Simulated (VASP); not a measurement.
Write the native input for VASP 6.6.1 that does the following.

```
Task                   : single point
Functional             : LDA
Potentials or basis    : VASP PAW LDA potentials, release 64 (Ag)
Cutoff                 : 500 eV
k mesh                 : 5 × 5 × 39
Occupations            : gaussian, width 0.1 eV
Spin                   : no spin polarisation
Dipole correction      : no
Further INCAR settings : ALGO = Normal; EDIFF = 1e-06; NBANDS = 24
```

The structure of Ag lies in POSCAR:

```
Ag
1.0
    6.6349644139     -0.0000398061      0.1567624956
   -0.0000488718      8.1483225200      0.0041375681
    2.2319434345      1.3584768211      0.9153028048
Ag
3
Direct
    0.0000000000      0.6666666667      0.0000000000
    0.0000000000      0.3333333333      0.0000000000
    0.0000000000      0.0000000000      0.0000000000
```

The input as run:

INCAR

```
SYSTEM = Ag
PREC = Accurate
ENCUT = 500
EDIFF = 1E-6
ISMEAR = 0
SIGMA = 0.1
LREAL = .False.
LASPH = .True.
NELM = 120
ALGO = Normal
ISIF = 2
LWAVE = .False.
LCHARG = .False.
NBANDS = 24
GGA_COMPAT = .False.
```

KPOINTS

```
regular mesh
0
Gamma
  5 5 39
  0 0 0
```

Potentials or basis: VASP PAW LDA potentials, release 64 (Ag).

Run with:

```sh
$ cat potpaw_LDA.64/Ag/POTCAR > POTCAR
$ mpirun -np 1 vasp_std > vasp.out
```

Results of the run:

The pressure is 5.8 GPa and the band gap on the k mesh is zero (an odd number of electrons rules out a gap without spin polarisation).

Caveat: the stress differs along the axes, from 0 to 9 GPa.

It took 19 min on 1 thread of Oxide Virtual Turin-like Processor, on a shared host, peak memory 0.45 GiB.
